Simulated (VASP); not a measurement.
A run of VASP 6.6.1:

INCAR

```
  PREC = Accurate
  ENCUT = 500
  EDIFF = 1E-6
  ISMEAR = 0
  SIGMA = 0.1
  LREAL = F
  LASPH = T
  NELM = 120
  ALGO = Normal
  ISIF = 2
  LWAVE = F
  LCHARG = F
  NBANDS = 26
  GGA_COMPAT = F
```

File KPOINTS:

```
Automatic mesh
0
Gamma
  18 18 18
```

File POSCAR:

```
NbAs
1.0
   -1.7032321542      1.7032321542      5.7317008627
    1.7032321542     -1.7032321542      5.7317008627
    1.7032321542      1.7032321542     -5.7317008627
Nb As
2 2
Direct
   -0.0013422490     -0.0013422490      0.0000000000
    0.7486577510      0.2486577510      0.5000000000
    0.4173422490      0.4173422490      0.0000000000
    0.1673422490      0.6673422490      0.5000000000
```

Potentials or basis: VASP PAW LDA potentials, release 64 (Nb_sv, As).

The run is started by

```bash
$ cat potpaw_LDA.64/Nb_sv/POTCAR potpaw_LDA.64/As/POTCAR > POTCAR
$ mpirun -np 1 vasp_std > vasp.out
```

Hardware: 1 thread of Oxide Virtual Turin-like Processor, with other jobs on the host.

Q: How long does it take, and how much memory?

A: It took 49 min on 1 thread of Oxide Virtual Turin-like Processor (shared host), peak memory 0.75 GiB. Counts: scf iterations 12, k points 480.
